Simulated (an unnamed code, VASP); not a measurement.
## C: VASP beside the unnamed code

File INCAR:

```
PREC     = Accurate       # precision mode
ENCUT    = 520            # plane-wave cutoff, eV
EDIFF    = 1E-6           # SCF threshold, eV
ISMEAR   = 0              # smearing method
SIGMA    = 0.15           # smearing width, eV
LREAL    = F              # projectors in reciprocal space
LASPH    = T              # aspherical terms in the spheres
NELM     = 80             # most SCF steps
ALGO     = Normal         # electronic algorithm
ISIF     = 2              # what is computed and relaxed
LWAVE    = F              # write WAVECAR
LCHARG   = F              # write CHGCAR
GGA      = CA             # functional
NBANDS   = 16             # bands
```

File KPOINTS:

```
Automatic mesh
0
Gamma
  18 18 2
```

Contents of POSCAR:

```
C
1.0
    2.4446025229      0.0000000000      0.0000000000
   -1.2223012614      2.1170878870      0.0000000000
    0.0000000000      0.0000000000     24.1078379870
C
4
Direct
   -0.0047234695     -0.0094469389      0.5687751440
    0.0047234695      0.0094469389      0.4312248560
    0.3286100723      0.6572201446      0.4312002200
    0.6713899277      0.3427798554      0.5687997800
```

Input for the unnamed code:

```yaml
crystal:
  lattice:
    - [2.4446025229, 0.0, 0.0]
    - [-1.2223012614, 2.117087887, 0.0]
    - [0.0, 0.0, 24.107837987]
  atoms:
    - { symbol: C, position: [-0.0047234695, -0.0094469389, 0.568775144] }
    - { symbol: C, position: [0.0047234695, 0.0094469389, 0.431224856] }
    - { symbol: C, position: [0.3286100723, 0.6572201446, 0.43120022] }
    - { symbol: C, position: [0.6713899277, 0.3427798554, 0.56879978] }
basis:
  ecutwfc: 520.0
kpoints:
  mp_grid: { grid: [18, 18, 2] }
hamiltonian:
  xc: lda
  pseudopotentials: { kind: paw, paw: { folder: soft_1 } }
scf:
  occupations: { method: gaussian, width: 0.15 }
output:
  forces: true
  stress: true
  eigenvalues: true
```

Change from the starting cell: mode 4 frozen in at -0.000 Å and mode 10 at -0.020 Å (largest displacements).

Alike in both runs: task single point; functional LDA; k mesh 18 × 18 × 2; occupations gaussian, width 0.15 eV; no spin polarisation.

|  | VASP | unnamed code |
| --- | --- | --- |
| version | VASP 6.6.1 | unnamed code |
| potentials or method | VASP PAW LDA potentials, release 64 (C) | scalar-relativistic, plane waves, PAW |
| plane-wave cutoff (eV) | 520 | 520 |
| valence electrons in the cell | 16 | 16 |

|  | VASP | unnamed code | unnamed code less VASP |
| --- | --- | --- | --- |
| gap on the k mesh at the Fermi level (eV) | 0.32 | 0.32 | +0.001 |
| least direct gap on the mesh (eV) | 0.32 | 0.32 | +0.001 |
| rms of the force components (eV/Å) | 1.359 | 1.361 | +0.0026 |

The unnamed code warns that its potentials were made for another functional, while VASP's fit it. LDA's correlation is that of Perdew and Zunger in VASP and of Perdew and Wang (1992) in the unnamed code. Atom by atom the forces differ by 0.003 eV/Å (rms over components).

Cost of the runs:

- unnamed code: 18 s of wall time on 2 threads of an Arm Neoverse N1, started by `dft run input.yaml --threads 2 --pin off --max-ram 4096MiB --backend cpu --events-out ev --progress --plain --runs-dir out`.

Each run was timed once on a host shared with other jobs, which can slow it. A time includes anything else that the run computed. The unnamed code was a development build.
